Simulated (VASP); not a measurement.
## NaF: single point with PBEsol

NaF:

```
CELL_PARAMETERS angstrom
3.29885 0.00000 0.00000
0.00000 3.29885 0.00000
0.00000 0.00000 4.61186
ATOMIC_POSITIONS crystal
Na 0.00000 0.00000 0.00000
Na 0.50000 0.50000 0.50000
F 0.50000 0.50000 0.00000
F 0.00000 0.00000 0.50000
```

| Quantity | Value |
| --- | --- |
| Program | VASP 6.6.1 |
| Task | single point |
| Functional | PBEsol |
| Potentials or basis | VASP PAW PBE potentials, release 64 (Na_pv, F) |
| Cutoff | 600 eV |
| k mesh | 8 × 8 × 6 |
| Occupations | gaussian, width 0.02 eV |
| Spin | no spin polarisation |

The pressure is -0.7 GPa and the band gap on the k mesh is 6.12 eV.

Stress tensor (GPa, compression positive):
```
-0.98  0.00  0.00
 0.00 -0.98  0.00
 0.00  0.00 -0.07
```

Levels at points of the mesh, in eV from the valence-band top:
```tsv
k point	band 10	band 11	band 12	band 13	band 14	band 15	band 16	band 17	band 18	band 19
(0.00, 0.00, 0.00)	-0.42	-0.42	0.00	0.00	0.00	6.12	13.00	13.01	13.48	18.76
(0.50, 0.00, 0.00)	-1.18	-0.56	-0.56	-0.25	-0.25	10.16	10.16	13.72	13.72	16.90
(0.50, 0.50, 0.00)	-1.29	-0.41	-0.41	-0.39	-0.39	12.86	12.86	13.11	13.11	13.43
(0.00, 0.00, 0.50)	-0.92	-0.22	-0.22	-0.22	-0.22	8.56	8.56	14.72	14.72	19.11
(0.50, 0.00, 0.50)	-1.60	-0.26	-0.26	-0.25	-0.25	10.55	10.55	12.26	12.26	19.78
(0.50, 0.50, 0.50)	-0.88	-0.88	-0.88	-0.59	-0.59	12.96	12.96	12.96	12.96	15.04
```

Run time: 58 s on 1 thread of Intel Xeon 8481C, with other jobs on the host, peak memory 0.21 GiB.

Caveat: the PAW data sets were made with another functional, which shifts forces and pressure a little. A k mesh can miss the band edges.
